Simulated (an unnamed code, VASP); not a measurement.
GaAs: VASP beside the unnamed code

Contents of INCAR:

```
SYSTEM = GaAs
ALGO = Normal ; EDIFF = 1E-6
ENCUT = 500 ; GGA = PS
GGA_COMPAT = .FALSE. ; ISIF = 2
ISMEAR = 0 ; LASPH = .TRUE.
LCHARG = .FALSE. ; LREAL = .FALSE.
LWAVE = .FALSE. ; NBANDS = 16
NELM = 120 ; PREC = Accurate
SIGMA = 0.01
```

Contents of KPOINTS:

```
k-points
0
G
  10 10 10
  0 0 0
```

POSCAR

```
GaAs
1.0
    0.0000000000      2.8167036907      2.8719610842
    2.8167036907      0.0000000000      2.8719610842
    2.8167036907      2.8167036907      0.0000000000
Ga As
1 1
Direct
    0.0000000000      0.0000000000      0.0000000000
    0.2500000000      0.2500000000      0.2500000000
```

Input for the unnamed code:

```yaml
crystal:
  lattice:
    - [0.0, 2.8167036907, 2.8719610842]
    - [2.8167036907, 0.0, 2.8719610842]
    - [2.8167036907, 2.8167036907, 0.0]
  atoms:
    - { symbol: Ga, position: [0.0, 0.0, 0.0] }
    - { symbol: As, position: [0.25, 0.25, 0.25] }
basis:
  ecutwfc: 600.0
kpoints:
  mp_grid: { grid: [10, 10, 10] }
  band_path:
    path:
      - [0.0, 0.0, 0.0]
      - [0.0, 0.0, 0.0]
      - [0.4385713065, 0.4385713065, 0.0]
      - [0.0, 0.4262071288, 0.4262071288]
      - [0.5, 0.5, 0.5]
      - [0.0, 0.0, 0.5]
      - [0.0054850416, 0.0054850416, 0.0]
      - [-0.0054850416, -0.0054850416, 0.0]
      - [0.0054850416, 0.0054850416, 0.0]
      - [-0.0054850416, -0.0054850416, 0.0]
    npoints: 1
hamiltonian:
  xc: pbesol
scf:
  occupations: { method: fixed }
  n_extra_bands: 5
output:
  forces: true
  stress: true
  eigenvalues: true
```

Alike in both runs: task single point; functional PBEsol; k mesh 10 × 10 × 10; no spin polarisation.

|  | VASP | unnamed code |
| --- | --- | --- |
| version | VASP 6.6.1 | unnamed code |
| potentials or method | VASP PAW PBE potentials, release 64 (Ga_d, As) | scalar-relativistic, plane waves, PAW |
| plane-wave cutoff (eV) | 500 | 600 |
| occupations | gaussian, width 0.01 eV | fixed |
| valence electrons in the cell | 18 | 28 |

|  | VASP | unnamed code | unnamed code less VASP |
| --- | --- | --- | --- |
| gap on the k mesh at the Fermi level (eV) | 0.35 | 0.34 | -0.013 |
| least direct gap on the mesh (eV) | 0.35 | 0.34 | -0.013 |
| pressure (GPa) | -0.3 | -0.4 | -0.15 |
| traceless stress, the component that is largest in VASP (GPa) | -0.81 | -0.81 | -0.001 |

VASP's potentials were made for PBE, not for PBEsol. VASP's potentials hold 18 valence electrons a cell and the unnamed code's 28, so a difference there can come from the potentials and not from the codes.

Cost of the runs:

|  | VASP | unnamed code |
| --- | --- | --- |
| wall time | not given | 1.5 s |
| run on | 1 core | 4 threads |
| processor | Intel Xeon 8259CL | AMD EPYC 9R45 (Zen 5) |
| launch command | `mpirun -np 1 vasp_std > vasp.out` | `dft run input.yaml --threads 4 --pin off --max-ram 8192MiB --backend cpu --events-out ev --progress --plain --runs-dir out` |

Each time is that of a single run on a host shared with other jobs, which can slow it. A run may also have computed things that aren't shown. The unnamed code was a development build. These times show the scale of the cost.
